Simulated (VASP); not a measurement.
# WC (C2) in VASP: a series of runs, part 2 of 2

VASP 6.6.1. The steps go on from the part before.

## Step 3: Single point, PBE (strain +0.0375 x Voigt [0, 0, 0, 0, 1, 0])

Input file INCAR:

```
SYSTEM = WC
  PREC = Accurate
  ENCUT = 520
  EDIFF = 1E-6
  ISMEAR = 0
  SIGMA = 0.15
  LREAL = .FALSE.
  LASPH = .TRUE.
  NELM = 80
  ALGO = Normal
  ISIF = 2
  LWAVE = .FALSE.
  LCHARG = .FALSE.
  GGA = PE
  NBANDS = 16
```

Input file KPOINTS:

```
regular mesh
0
G
  18 18 16
  0 0 0
```

Input file POSCAR:

```
WC
1.0
    2.9005014360      0.0000000000      0.0543844019
   -1.4502507180      2.5119079273     -0.0271922010
    0.0530437500      0.0000000000      2.8290000000
W C
1 1
Direct
    0.0000000000      0.0000000000      0.0000000000
    0.6666666667      0.3333333333      0.5000000000
```

Potentials or basis: VASP PAW PBE potentials, release 64 (W_sv, C).

On the command line:

```bash
cat potpaw_PBE.64/W_sv/POTCAR potpaw_PBE.64/C/POTCAR > POTCAR
mpirun -np 1 vasp_std > vasp.out
```

OUTCAR:

```text
SYSTEM = WC
   PREC = Accurate
   ENCUT = 520
   EDIFF = 1E-6
   ISMEAR = 0
   LREAL = .FALSE.
   LASPH = .TRUE.
   NELM = 80
   ISIF = 2
   GGA = PE

 ion  position               nearest neighbor table
   1  0.000  0.000  0.000-   2 2.16   2 2.16   2 2.19   2 2.19   2 2.23   2 2.23
   2  0.667  0.333  0.500-   1 2.16   1 2.16   1 2.19   1 2.19   1 2.23   1 2.23

  LATTYP: Found a base centered monoclinic cell.
 ALAT       =     2.9010112450
 B/A-ratio  =     1.7317464258
 C/A-ratio  =     0.9753485949
 COS(beta)  =    -0.0374868210

  Lattice vectors:

 A1 = (  -1.4502507180,   2.5119079273,  -0.0271922010)
 A2 = (  -1.4502507180,  -2.5119079273,  -0.0271922009)
 A3 = (   0.0530437500,   0.0000000000,   2.8290000000)

Analysis of symmetry for initial positions (statically):
=====================================================================
 Subroutine PRICEL returns:
 Original cell was already a primitive cell.

 Routine SETGRP: Setting up the symmetry group for a
 base centered monoclinic supercell.

 Subroutine GETGRP returns: Found  2 space group operations
 (whereof  2 operations were pure point group operations)
 out of a pool of  4 trial point group operations.

The static configuration has the point symmetry C_2 .

Analysis of symmetry for dynamics (positions and initial velocities):
=====================================================================
 Subroutine PRICEL returns:
 Original cell was already a primitive cell.

 Routine SETGRP: Setting up the symmetry group for a
 base centered monoclinic supercell.

 Subroutine GETGRP returns: Found  2 space group operations
 (whereof  2 operations were pure point group operations)
 out of a pool of  4 trial point group operations.

The dynamic configuration has the point symmetry C_2 .

 Subroutine INISYM returns: Found  2 space group operations
 (whereof  2 operations are pure point group operations),
 and found     1 'primitive' translations

----------------------------------------------------------------------------------------

                                     Primitive cell

  volume of cell :      20.6043

  direct lattice vectors                    reciprocal lattice vectors
     2.900501436  0.000000000  0.054384402     0.344889223  0.199051882 -0.006466673
    -1.450250718  2.511907927 -0.027192201     0.000000000  0.398103764  0.000000000
     0.053043750  0.000000000  2.829000000    -0.006630115  0.000000000  0.353606110

  length of vectors
     2.901011245  2.900628897  2.829497241     0.398261278  0.398103764  0.353668262

  position of ions in fractional coordinates (direct lattice)
     0.000000000  0.000000000  0.000000000
     0.666666667  0.333333333  0.500000000

  ion indices of the primitive-cell ions
   primitive index   ion index
                 1           1
                 2           2

----------------------------------------------------------------------------------------

 KPOINTS: regular mesh

Automatic generation of k-mesh.
 Grid dimensions read from file:
 generate k-points for:   18   18   16

 Generating k-lattice:

  Cartesian coordinates                     Fractional coordinates (reciprocal lattice)
     0.019160512  0.011058438 -0.000359260     0.055555556 -0.000000000 -0.000000000
     0.000000000  0.022116876  0.000000000     0.000000000  0.055555556  0.000000000
    -0.000414382  0.000000000  0.022100382     0.000000000  0.000000000  0.062500000

  Length of vectors
     0.022125627  0.022116876  0.022104266

  Shift w.r.t. Gamma in fractional coordinates (k-lattice)
     0.000000000  0.000000000  0.000000000

 Subroutine IBZKPT returns following result:
 ===========================================

 Found   1379 irreducible k-points:

 Following reciprocal coordinates:
            Coordinates               Weight
  0.000000  0.000000  0.000000      1.000000
  0.055556 -0.000000  0.000000      4.000000
  0.111111 -0.000000  0.000000      4.000000
  0.166667 -0.000000  0.000000      4.000000
  0.222222 -0.000000  0.000000      4.000000
  0.277778  0.000000  0.000000      4.000000
[... 16 lines left out ...]
 -0.333333  0.055556 -0.000000      4.000000
 -0.277778  0.055556 -0.000000      4.000000
 [... further k-points ...]
   k-points           NKPTS =   1379   k-points in BZ     NKDIM =   1379   number of bands    NBANDS=     16
   number of dos      NEDOS =    301   number of ions     NIONS =      2
   total plane-waves  NPLWV =  13824
   dimension x,y,z NGX =    24 NGY =   24 NGZ =   24
   dimension x,y,z NGXF=    48 NGYF=   48 NGZF=   48
   ions per type =               1   1
   NGX,Y,Z   is equivalent  to a cutoff of  13.75, 13.76, 14.10 a.u.
   NGXF,Y,Z  is equivalent  to a cutoff of  27.51, 27.51, 28.20 a.u.
 SYSTEM =  WC
   PREC   = accura    normal or accurate (medium, high low for compatibility)
   ISTART =      0    job   : 0-new  1-cont  2-samecut
   ICHARG =      2    charge: 1-file 2-atom 10-const
   ISPIN  =      1    spin polarized calculation?
   LNONCOLLINEAR =      F non collinear calculations
   LSORBIT =      F    spin-orbit coupling
   LASPH  =      T    aspherical Exc in radial PAW
   ENCUT  =  520.0 eV  38.22 Ry    6.18 a.u.   5.39  5.39  5.26*2*pi/ulx,y,z
   NELM   =     80;   NELMIN=  2; NELMDL= -5     # of ELM steps
   EDIFF  = 0.1E-05   stopping-criterion for ELM
   LREAL  =      F    real-space projection
   EDIFFG = 0.1E-04   stopping-criterion for IOM
   NSW    =      0    number of steps for IOM
   IBRION =     -1    ionic relax: 0-MD 1-quasi-New 2-CG
   NFREE  =      0    steps in history (QN), initial steepest desc. (CG)
   ISIF   =      2    stress and relaxation
   ISYM   =      2    0-nonsym 1-usesym 2-fastsym
   POTIM  = 0.5000    time-step for ionic-motion
   TEBEG  =    0.0;   TEEND  =   0.0 temperature during run
   PSTRESS=    0.0 pullay stress
   NELECT =      18.0000    total number of electrons
   NUPDOWN=      -1.0000    fix difference up-down
   EMIN   =  10.00;   EMAX   =-10.00  energy-range for DOS
   EFERMI =   0.00;   METHOD = LEGACY
   ISMEAR =     0;   SIGMA  =   0.15  broadening in eV -4-tet -1-fermi 0-gaus
   EFERMI_NEDOS =   21; number of points for ismear=-14 and -15
   IALGO  =     38    algorithm
   IMIX   =      4    mixing-type and parameters
     AMIX     =   0.40;   BMIX     =  1.00
     AMIX_MAG =   1.60;   BMIX_MAG =  1.00
  volume/ion in A,a.u.               =      10.30        69.52
  Fermi-wavevector in a.u.,A,eV,Ry     =   1.564996  2.957414 33.323572  2.449213
  Thomas-Fermi vector in A             =   2.667538
   LORBIT       =      0    0 simple, 1 ext, 2 COOP (PROOUT), +10 PAW based schemes
   GGA     = PE    functional components
   LHFCALC =     F    Hartree Fock is set to
   AEXX    =    0.0000 exact exchange contribution
   IVDW    =     0    specifies the selected vdW correction
   LEPSILON=     F    determine dielectric tensor
   LRPA    =     F    only Hartree local field effects (RPA)
 non-spin polarized calculation
 Gauss-broadening in eV      SIGMA  =   0.15
  energy-cutoff  :      520.00
  volume of cell :       20.60
 maximum number of plane-waves:       570
 NGX is ok and might be reduce to    24

 number of electron      18.0000000 magnetization

 Free energy of the ion-electron system (eV)
  ---------------------------------------------------
  ext. energy  EPLUGINS =         0.00000000
  ---------------------------------------------------
  free energy    TOTEN  =       -22.40628080 eV

  energy without entropy =      -22.40270865  energy(sigma->0) =      -22.40449472

 E-fermi :  11.1956     XC(G=0): -13.8386

 val. band max:       11.1947765244   @ k =  -0.3333  -0.3333   0.0625
 cond. band min:      11.1972963818   @ k =   0.4444   0.2222   0.0000
 fundamental gap:      0.0025198574
 Fermi energy:        11.1956327198

 k-point     1 :       0.0000    0.0000    0.0000
  band No.  band energies     occupation
      1     -62.8016      2.00000
      2     -26.7817      2.00000
      3     -26.6819      2.00000
      4     -26.6809      2.00000
      5      -3.3235      2.00000
      6       6.8418      2.00000
[... 8 lines left out ...]
     15      25.6401      0.00000
     16      27.9248      0.00000
[... 419 lines left out ...]
 k-point    24 :      -0.2778    0.0556   -0.0000
  band No.  band energies     occupation
      1     -62.7708      2.00000
      2     -27.1150      2.00000
      3     -26.7898      2.00000
      4     -26.7234      2.00000
      5      -1.8059      2.00000
      6       5.5951      2.00000
[... 8 lines left out ...]
     15      25.3266      0.00000
     16      29.2552      0.00000

 [... further k-points ...]
[... 5 lines left out ...]
  --------------------------------------------------------------------------------------
  -------------------------------------------------------------------------------------
  Total        1.3073195      1.2448299      1.3976924      0.0000000     -0.0000000     -1.5497730
  in kB      101.6565281     96.7973653    108.6838827      0.0000000     -0.0000000   -120.5095969
  external PRESSURE =     102.3792587 kB  Pullay stress =       0.0000000 kB

 VOLUME and BASIS-vectors are now :
 -----------------------------------------------------------------------------
  energy-cutoff  :      520.00
  volume of cell :       20.60
      direct lattice vectors                 reciprocal lattice vectors
     2.900501436  0.000000000  0.054384402     0.344889223  0.199051882 -0.006466673
    -1.450250718  2.511907927 -0.027192201     0.000000000  0.398103764  0.000000000
     0.053043750  0.000000000  2.829000000    -0.006630115  0.000000000  0.353606110

 POSITION                                       TOTAL-FORCE (eV/Angst)
 -----------------------------------------------------------------------------------
      0.00000      0.00000      0.00000         0.000000     -0.043922      0.000000
      1.47677      0.83730      1.44169        -0.000000      0.043922     -0.000000
 -----------------------------------------------------------------------------------
    total drift:                               -0.000000      0.000025      0.000000

  FREE ENERGIE OF THE ION-ELECTRON SYSTEM (eV)
  ---------------------------------------------------
  free  energy   TOTEN  =       -22.4062807965 eV

  energy  without entropy=      -22.4027086481  energy(sigma->0) =      -22.40449472
```

stdout:

```text
POSCAR found type information on POSCAR W C
 POSCAR found :  2 types and       2 ions
 scaLAPACK will be used
 LDA part: xc-table for (Slater+PW92), standard interpolation
 POSCAR, INCAR and KPOINTS ok, starting setup
 FFT: planning ... GRIDC
 FFT: planning ... GRID_SOFT
 FFT: planning ... GRID
 WAVECAR not read
 entering main loop
```

It took 9.7 min on 1 thread of Intel Xeon 8259CL, shared host; peak memory 0.52 GiB.

Results:

* Free energy: -22.4063 eV
* Pressure: 10.2 GPa
* Largest force: 0.044 eV/Å
* Band gap on the k mesh: zero (bands 9 and 10 overlap by 1.20 eV)

Forces on the atoms (eV/Å):
```
W    0.000 -0.044  0.000
C    0.000  0.044  0.000
```

Stress tensor (GPa, compression positive):
```
 10.17   0.00 -12.05
  0.00   9.68   0.00
-12.05   0.00  10.87
```

Caveat: the cell differs from its parent crystal (strain +0.0375 x Voigt [0, 0, 0, 0, 1, 0]); the cell stands under pressure; spin-orbit coupling is left out, which moves the levels of the heavy elements.

## Step 4: Single point, PBE (strain +0.0225 x Voigt [0, 0, 0, 0, 1, 0])

Input file INCAR:

```
ALGO = Normal
EDIFF = 1E-7
ENCUT = 520
GGA = PE
ISIF = 2
ISMEAR = 0
LASPH = True
LCHARG = False
LREAL = False
LWAVE = False
NBANDS = 16
NELM = 100
PREC = Accurate
SIGMA = 0.15
```

Input file KPOINTS:

```
k-points
0
Gamma
  18 18 16
```

Input file POSCAR:

```
WC
1.0
    2.9005014360      0.0000000000      0.0326306412
   -1.4502507180      2.5119079273     -0.0163153206
    0.0318262500      0.0000000000      2.8290000000
W C
1 1
Direct
    0.0000000000      0.0000000000      0.0000000000
    0.6666666667      0.3333333333      0.5000000000
```

On the command line:

```bash
cat potpaw_PBE.64/W_sv/POTCAR potpaw_PBE.64/C/POTCAR > POTCAR
mpirun -np 1 vasp_std > vasp.out
```

Wall time 10 min (1 thread of Intel Xeon 8259CL, shared host); peak memory 0.53 GiB.

Results (log left out):

| Item | Value |
| --- | --- |
| Free energy | -22.4252 eV |
| Pressure | 9.9 GPa |
| Largest force | 0.016 eV/Å |
| Band gap on the k mesh | zero (bands 9 and 10 overlap by 1.22 eV) |

Forces on the atoms (eV/Å):
```
W    0.000 -0.016  0.000
C    0.000  0.016  0.000
```

Stress tensor (GPa, compression positive):
```
 9.64  0.00 -7.25
 0.00  9.46  0.00
-7.25  0.00 10.46
```

Levels at points of the mesh, in eV from the Fermi level:
| k point | band 5 | band 6 | band 7 | band 8 | band 9 | band 10 | band 11 | band 12 | band 13 | band 14 |
| --- | --- | --- | --- | --- | --- | --- | --- | --- | --- | --- |
| (0.00, 0.00, 0.00) | -14.51 | -4.35 | -3.38 | -3.37 | 0.09 | 3.22 | 3.24 | 5.68 | 5.68 | 6.43 |
| (0.50, 0.00, 0.00) | -11.14 | -7.07 | -3.74 | -3.51 | -0.48 | 2.36 | 4.56 | 4.93 | 6.89 | 9.73 |
| (0.00, 0.50, 0.00) | -11.15 | -7.07 | -3.65 | -3.61 | -0.48 | 2.33 | 4.56 | 4.94 | 6.91 | 9.73 |
| (0.00, 0.00, 0.50) | -10.44 | -8.70 | -2.05 | -2.05 | -0.60 | -0.60 | 3.70 | 4.53 | 4.54 | 10.02 |
| (0.50, 0.00, 0.50) | -11.36 | -6.51 | -4.36 | -4.21 | 0.30 | 4.46 | 5.35 | 6.69 | 9.25 | 10.24 |
| (0.00, 0.50, 0.50) | -11.36 | -6.51 | -4.36 | -4.21 | 0.30 | 4.46 | 5.36 | 6.69 | 9.23 | 10.26 |

Caveat: the cell differs from its parent crystal (strain +0.0225 x Voigt [0, 0, 0, 0, 1, 0]); the cell stands under pressure; spin-orbit coupling is left out, which moves the levels of the heavy elements.

## Step 5: Single point, PBE (strain +0.0075 x Voigt [0, 0, 0, 0, 1, 0])

Input file INCAR:

```
PREC     = Accurate       # precision mode
ENCUT    = 520            # plane-wave cutoff, eV
EDIFF    = 1E-6           # SCF threshold, eV
ISMEAR   = 0              # smearing method
SIGMA    = 0.15           # smearing width, eV
LREAL    = F              # projectors in reciprocal space
LASPH    = T              # aspherical terms in the spheres
NELM     = 100            # most SCF steps
ALGO     = Normal         # electronic algorithm
ISIF     = 2              # what is computed and relaxed
LWAVE    = F              # write WAVECAR
LCHARG   = T              # write CHGCAR
GGA      = PE             # functional
LELF     = T              # ELF
LVHAR    = T            
NBANDS   = 16             # bands
```

Input file KPOINTS:

```
Automatic mesh
0
Gamma
  18 18 16
```

Input file POSCAR:

```
WC
1.0
    2.9005014360      0.0000000000      0.0108768804
   -1.4502507180      2.5119079273     -0.0054384402
    0.0106087500      0.0000000000      2.8290000000
W C
1 1
Direct
    0.0000000000      0.0000000000      0.0000000000
    0.6666666667      0.3333333333      0.5000000000
```

On the command line:

```bash
cat potpaw_PBE.64/W_sv/POTCAR potpaw_PBE.64/C/POTCAR > POTCAR
mpirun -np 1 vasp_std > vasp.out
```

Wall time 9.1 min (1 thread of Intel Xeon 8259CL, shared host); peak memory 0.53 GiB.

Results (log left out):

```
Free energy            : -22.4347 eV
Pressure               : 9.6 GPa
Band gap on the k mesh : zero (bands 9 and 10 overlap by 1.23 eV)
```

Stress tensor (GPa, compression positive):
```
 9.35  0.00 -2.42
 0.00  9.34  0.00
-2.42  0.00 10.23
```

Levels at points of the mesh, in eV from the Fermi level:
| k point | band 5 | band 6 | band 7 | band 8 | band 9 | band 10 | band 11 | band 12 | band 13 | band 14 |
| --- | --- | --- | --- | --- | --- | --- | --- | --- | --- | --- |
| (0.00, 0.00, 0.00) | -14.51 | -4.35 | -3.37 | -3.37 | 0.09 | 3.26 | 3.26 | 5.66 | 5.66 | 6.42 |
| (0.50, 0.00, 0.00) | -11.14 | -7.07 | -3.67 | -3.58 | -0.48 | 2.37 | 4.57 | 4.92 | 6.90 | 9.72 |
| (0.00, 0.50, 0.00) | -11.14 | -7.07 | -3.64 | -3.61 | -0.48 | 2.36 | 4.57 | 4.93 | 6.90 | 9.72 |
| (0.00, 0.00, 0.50) | -10.43 | -8.70 | -2.04 | -2.04 | -0.60 | -0.60 | 3.71 | 4.54 | 4.54 | 10.01 |
| (0.50, 0.00, 0.50) | -11.35 | -6.50 | -4.36 | -4.21 | 0.29 | 4.47 | 5.36 | 6.70 | 9.25 | 10.24 |
| (0.00, 0.50, 0.50) | -11.35 | -6.50 | -4.36 | -4.21 | 0.29 | 4.47 | 5.36 | 6.70 | 9.25 | 10.24 |

Caveat: the cell differs from its parent crystal (strain +0.0075 x Voigt [0, 0, 0, 0, 1, 0]); the cell stands under pressure; spin-orbit coupling is left out, which moves the levels of the heavy elements.

## Step 6: Summary

| cell | gap on the mesh (eV) | pressure (GPa) | largest force (eV/Å) |
| --- | --- | --- | --- |
| a = 2.902, b = 2.901, c = 2.830 Å, angles 91.5, 87.0, 120.0°, 2 atoms | none | 10.8 | 0.09 |
| a = 2.901, b = 2.901, c = 2.829 Å, angles 91.1, 87.9, 120.0°, 2 atoms | none | 10.2 | 0.04 |
| a = 2.901, b = 2.901, c = 2.829 Å, angles 90.6, 88.7, 120.0°, 2 atoms | none | 9.9 | 0.02 |
| a = 2.901, b = 2.901, c = 2.829 Å, angles 90.2, 89.6, 120.0°, 2 atoms | none | 9.6 | - |

Alike in all rows: task single point; level PBE; potentials or basis VASP PAW PBE potentials, release 64 (W_sv, C); no spin polarisation; k mesh 18 × 18 × 16; cutoff (eV) 520; smearing gaussian 0.15 eV.

Caveats: the cell stands under pressure; spin-orbit coupling is left out, which moves the levels of the heavy elements.

Absolute energies hang on the potentials; compare differences alone.
